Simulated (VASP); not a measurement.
# PC (R3m) in VASP: single point with PBE

Aim: the single point of PC with PBE.

All numbers are computed with VASP 6.6.1; they aren't measurements. Logs are shortened: lines on timing, memory, paths and dates and some standing lists are left out, and cuts for length are marked.

**1. The cell of the first run**

The structure is trigonal, space group R3m (No. 160). Conventional cell: a = 2.926 Å, b = 2.926 Å, c = 9.598 Å, α = 90.00°, β = 90.00°, γ = 120.00°. Within 2.4 Å of P (site symmetry 3m) lie 3 C at 1.80 Å. C (site symmetry 3m) has 3 P at 1.80 Å within 2.4 Å.

**2. Single point, PBE**

Contents of INCAR:

```
ALGO = Normal
EDIFF = 1E-6
ENCUT = 600
GGA = PE
GGA_COMPAT = False
ISIF = 2
ISMEAR = 0
LASPH = True
LCHARG = False
LREAL = False
LWAVE = False
NBANDS = 12
NELM = 120
PREC = Accurate
SIGMA = 0.2
```

Contents of KPOINTS:

```
k-points
0
Gamma
  7 7 7
```

Contents of POSCAR:

```
PC
1.0
    1.4632078301      0.8447834328      3.1994521892
   -1.4632078301      0.8447834328      3.1994521892
    0.0000000000     -1.6895668710      3.1994521877
P C
1 1
Direct
    1.0287301863      1.0287301863      1.0287301863
    0.4268711537      0.4268711537      0.4268711537
```

Potentials or basis: VASP PAW PBE potentials, release 64 (P, C).

On the command line:

```sh
cat potpaw_PBE.64/P/POTCAR potpaw_PBE.64/C/POTCAR > POTCAR
mpirun -np 1 vasp_std > vasp.out
```

OUTCAR:

```text
EDIFF = 1E-6
   ENCUT = 600
   GGA = PE
   ISIF = 2
   ISMEAR = 0
   LASPH = True
   LREAL = False
   NELM = 120
   PREC = Accurate

 ion  position               nearest neighbor table
   1  0.029  0.029  0.029-   2 1.80   2 1.80   2 1.80
   2  0.427  0.427  0.427-   1 1.80   1 1.80   1 1.80

  LATTYP: Found a trigonal (rhomboedric) cell.
 ALAT       =     3.6181667338
 COS(alpha) =     0.6729118006

  Lattice vectors:

 A1 = (   1.4632078301,   0.8447834328,   3.1994521892)
 A2 = (  -1.4632078301,   0.8447834328,   3.1994521892)
 A3 = (   0.0000000000,  -1.6895668710,   3.1994521877)

Analysis of symmetry for initial positions (statically):
=====================================================================
 Subroutine PRICEL returns:
 Original cell was already a primitive cell.

 Routine SETGRP: Setting up the symmetry group for a
 trigonal (rhombohedral) supercell.

 Subroutine GETGRP returns: Found  6 space group operations
 (whereof  6 operations were pure point group operations)
 out of a pool of 12 trial point group operations.

The static configuration has the point symmetry C_3v.

Analysis of symmetry for dynamics (positions and initial velocities):
=====================================================================
 Subroutine PRICEL returns:
 Original cell was already a primitive cell.

 Routine SETGRP: Setting up the symmetry group for a
 trigonal (rhombohedral) supercell.

 Subroutine GETGRP returns: Found  6 space group operations
 (whereof  6 operations were pure point group operations)
 out of a pool of 12 trial point group operations.

The dynamic configuration has the point symmetry C_3v.

 Subroutine INISYM returns: Found  6 space group operations
 (whereof  6 operations are pure point group operations),
 and found     1 'primitive' translations

----------------------------------------------------------------------------------------

                                     Primitive cell

  volume of cell :      23.7289

  direct lattice vectors                    reciprocal lattice vectors
     1.463207830  0.844783433  3.199452189     0.341714956  0.197289222  0.104184502
    -1.463207830  0.844783433  3.199452189    -0.341714956  0.197289222  0.104184502
     0.000000000 -1.689566871  3.199452188     0.000000000 -0.394578444  0.104184502

  length of vectors
     3.618166734  3.618166734  3.618166734     0.408101163  0.408101163  0.408101163

  position of ions in fractional coordinates (direct lattice)
     0.028730186  0.028730186  0.028730186
     0.426871154  0.426871154  0.426871154

  ion indices of the primitive-cell ions
   primitive index   ion index
                 1           1
                 2           2

----------------------------------------------------------------------------------------

 KPOINTS: k-points

Automatic generation of k-mesh.
 Grid dimensions read from file:
 generate k-points for:    7    7    7

 Generating k-lattice:

  Cartesian coordinates                     Fractional coordinates (reciprocal lattice)
     0.048816422  0.028184175  0.014883500     0.142857143  0.000000000  0.000000000
    -0.048816422  0.028184175  0.014883500     0.000000000  0.142857143  0.000000000
     0.000000000 -0.056368349  0.014883500     0.000000000  0.000000000  0.142857143

  Length of vectors
     0.058300166  0.058300166  0.058300166

  Shift w.r.t. Gamma in fractional coordinates (k-lattice)
     0.000000000  0.000000000  0.000000000

 Subroutine IBZKPT returns following result:
 ===========================================

 Found     44 irreducible k-points:

 Following reciprocal coordinates:
            Coordinates               Weight
  0.000000  0.000000  0.000000      1.000000
  0.142857  0.000000 -0.000000      6.000000
  0.285714  0.000000  0.000000      6.000000
  0.428571  0.000000 -0.000000      6.000000
  0.142857  0.142857 -0.000000      6.000000
  0.285714  0.142857 -0.000000     12.000000
[... 16 lines left out ...]
  0.285714  0.285714  0.142857      6.000000
  0.428571  0.285714  0.142857     12.000000
 [... further k-points ...]
   k-points           NKPTS =     44   k-points in BZ     NKDIM =     44   number of bands    NBANDS=     12
   number of dos      NEDOS =    301   number of ions     NIONS =      2
   total plane-waves  NPLWV =  27000
   dimension x,y,z NGX =    30 NGY =   30 NGZ =   30
   dimension x,y,z NGXF=    60 NGYF=   60 NGZF=   60
   ions per type =               1   1
   NGX,Y,Z   is equivalent  to a cutoff of  13.78, 13.78, 13.78 a.u.
   NGXF,Y,Z  is equivalent  to a cutoff of  27.57, 27.57, 27.57 a.u.
 SYSTEM =  unknown system
   PREC   = accura    normal or accurate (medium, high low for compatibility)
   ISTART =      0    job   : 0-new  1-cont  2-samecut
   ICHARG =      2    charge: 1-file 2-atom 10-const
   ISPIN  =      1    spin polarized calculation?
   LNONCOLLINEAR =      F non collinear calculations
   LSORBIT =      F    spin-orbit coupling
   LASPH  =      T    aspherical Exc in radial PAW
   ENCUT  =  600.0 eV  44.10 Ry    6.64 a.u.   7.23  7.23  7.23*2*pi/ulx,y,z
   NELM   =    120;   NELMIN=  2; NELMDL= -5     # of ELM steps
   EDIFF  = 0.1E-05   stopping-criterion for ELM
   LREAL  =      F    real-space projection
   EDIFFG = 0.1E-04   stopping-criterion for IOM
   NSW    =      0    number of steps for IOM
   IBRION =     -1    ionic relax: 0-MD 1-quasi-New 2-CG
   NFREE  =      0    steps in history (QN), initial steepest desc. (CG)
   ISIF   =      2    stress and relaxation
   ISYM   =      2    0-nonsym 1-usesym 2-fastsym
   POTIM  = 0.5000    time-step for ionic-motion
   TEBEG  =    0.0;   TEEND  =   0.0 temperature during run
   PSTRESS=    0.0 pullay stress
   NELECT =       9.0000    total number of electrons
   NUPDOWN=      -1.0000    fix difference up-down
   EMIN   =  10.00;   EMAX   =-10.00  energy-range for DOS
   EFERMI =   0.00;   METHOD = LEGACY
   ISMEAR =     0;   SIGMA  =   0.20  broadening in eV -4-tet -1-fermi 0-gaus
   EFERMI_NEDOS =   21; number of points for ismear=-14 and -15
   IALGO  =     38    algorithm
   IMIX   =      4    mixing-type and parameters
     AMIX     =   0.40;   BMIX     =  1.00
     AMIX_MAG =   1.60;   BMIX_MAG =  1.00
  volume/ion in A,a.u.               =      11.86        80.07
  Fermi-wavevector in a.u.,A,eV,Ry     =   1.185031  2.239383 19.106629  1.404298
  Thomas-Fermi vector in A             =   2.321233
   LORBIT       =      0    0 simple, 1 ext, 2 COOP (PROOUT), +10 PAW based schemes
   GGA     = PE    functional components
   LHFCALC =     F    Hartree Fock is set to
   AEXX    =    0.0000 exact exchange contribution
   IVDW    =     0    specifies the selected vdW correction
   LEPSILON=     F    determine dielectric tensor
   LRPA    =     F    only Hartree local field effects (RPA)
 non-spin polarized calculation
 Gauss-broadening in eV      SIGMA  =   0.20
  energy-cutoff  :      600.00
  volume of cell :       23.73
 maximum number of plane-waves:       807
 NGX is ok and might be reduce to    30
   NGX = 15   NGY = 15   NGZ = 15

 number of electron       9.0000000 magnetization

 Free energy of the ion-electron system (eV)
  ---------------------------------------------------
  ext. energy  EPLUGINS =         0.00000000
  ---------------------------------------------------
  free energy    TOTEN  =       -13.09568830 eV

  energy without entropy =      -13.08197812  energy(sigma->0) =      -13.08883321

 E-fermi :   7.6665     XC(G=0): -10.9338

 val. band max:        7.6185873185   @ k =   0.1429   0.1429  -0.0000
 cond. band min:       7.6919388052   @ k =   0.2857   0.2857   0.0000
 fundamental gap:      0.0733514868
 Fermi energy:         7.6665490545

 k-point     1 :       0.0000    0.0000    0.0000
  band No.  band energies     occupation
      1     -10.4454      2.00000
      2       3.4799      2.00000
      3       4.6370      2.00000
      4       4.6370      2.00000
      5       6.4948      2.00000
      6      12.3801      0.00000
      7      12.3801      0.00000
      8      12.6425      0.00000
      9      19.1443      0.00000
     10      20.1599      0.00000
     11      20.1599      0.00000
     12      22.2056      0.00000

 k-point     2 :       0.1429    0.0000   -0.0000
  band No.  band energies     occupation
      1     -10.0322      2.00000
      2       2.7289      2.00000
      3       3.6129      2.00000
      4       4.1239      2.00000
      5       7.1255      1.99987
      6      11.5492      0.00000
      7      13.3428      0.00000
      8      14.1835      0.00000
      9      16.5303      0.00000
     10      19.1405      0.00000
     11      19.9750      0.00000
     12      23.5407      0.00000

 k-point     3 :       0.2857    0.0000    0.0000
  band No.  band energies     occupation
      1      -8.8184      2.00000
      2      -0.5239      2.00000
      3       3.2432      2.00000
      4       3.9737      2.00000
      5       8.1301      0.00105
      6      10.2206      0.00000
      7      13.6722      0.00000
      8      14.5619      0.00000
      9      16.7195      0.00000
     10      19.2515      0.00000
     11      19.3923      0.00000
     12      25.6502      0.00000
[... 286 lines left out ...]
 k-point    23 :       0.2857    0.2857    0.1429
  band No.  band energies     occupation
      1      -9.7243      2.00000
      2       1.0173      2.00000
      3       2.9379      2.00000
      4       3.9369      2.00000
      5       9.3828      0.00000
      6      11.2684      0.00000
      7      13.3136      0.00000
      8      13.9967      0.00000
      9      17.5659      0.00000
     10      21.0941      0.00000
     11      21.2965      0.00000
     12      22.8620      0.00000

 k-point    24 :       0.4286    0.2857    0.1429
  band No.  band energies     occupation
      1      -8.8365      2.00000
      2       0.5800      2.00000
      3       1.3884      2.00000
      4       2.7003      2.00000
      5       9.3281      0.00000
      6      11.9145      0.00000
      7      13.0065      0.00000
      8      15.5666      0.00000
      9      17.4538      0.00000
     10      19.8096      0.00000
     11      22.3497      0.00000
     12      24.5039      0.00000

 [... further k-points ...]
[... 5 lines left out ...]
  --------------------------------------------------------------------------------------
  -------------------------------------------------------------------------------------
  Total       -0.1407613     -0.1407613      0.0621822      0.0000000     -0.0000000      0.0000000
  in kB       -9.5041983     -9.5041983      4.1985426      0.0000000     -0.0000000      0.0000000
  external PRESSURE =      -4.9366180 kB  Pullay stress =       0.0000000 kB

 VOLUME and BASIS-vectors are now :
 -----------------------------------------------------------------------------
  energy-cutoff  :      600.00
  volume of cell :       23.73
      direct lattice vectors                 reciprocal lattice vectors
     1.463207830  0.844783433  3.199452189     0.341714956  0.197289222  0.104184502
    -1.463207830  0.844783433  3.199452189    -0.341714956  0.197289222  0.104184502
     0.000000000 -1.689566871  3.199452188     0.000000000 -0.394578444  0.104184502

 POSITION                                       TOTAL-FORCE (eV/Angst)
 -----------------------------------------------------------------------------------
      0.00000     -0.00000      0.27576         0.000000     -0.000000      0.027611
      0.00000     -0.00000      4.09726         0.000000      0.000000     -0.027611
 -----------------------------------------------------------------------------------
    total drift:                               -0.000000      0.000000      0.000327

  FREE ENERGIE OF THE ION-ELECTRON SYSTEM (eV)
  ---------------------------------------------------
  free  energy   TOTEN  =       -13.0956882955 eV

  energy  without entropy=      -13.0819781248  energy(sigma->0) =      -13.08883321
```

Wall time 9.5 s (1 thread of Intel Xeon 6975P-C (Granite Rapids), shared host); peak memory 0.16 GiB.

Results:

| Property | Result |
| --- | --- |
| Free energy | -13.0957 eV |
| Pressure | -0.5 GPa |
| Largest force | 0.028 eV/Å |

Forces in eV/Å, atoms in the order of the input:
```
P    0.000  0.000  0.028
C    0.000  0.000 -0.028
```

Levels at points of the mesh, in eV from the Fermi level:
```
           k point  band 1  band 2  band 3  band 4  band 5  band 6  band 7  band 8  band 9
(0.00, 0.00, 0.00)  -18.11   -4.19   -3.03   -3.03   -1.17    4.71    4.71    4.98   11.48
```

Caveat: the k points lie up to 0.37 Å⁻¹ apart.
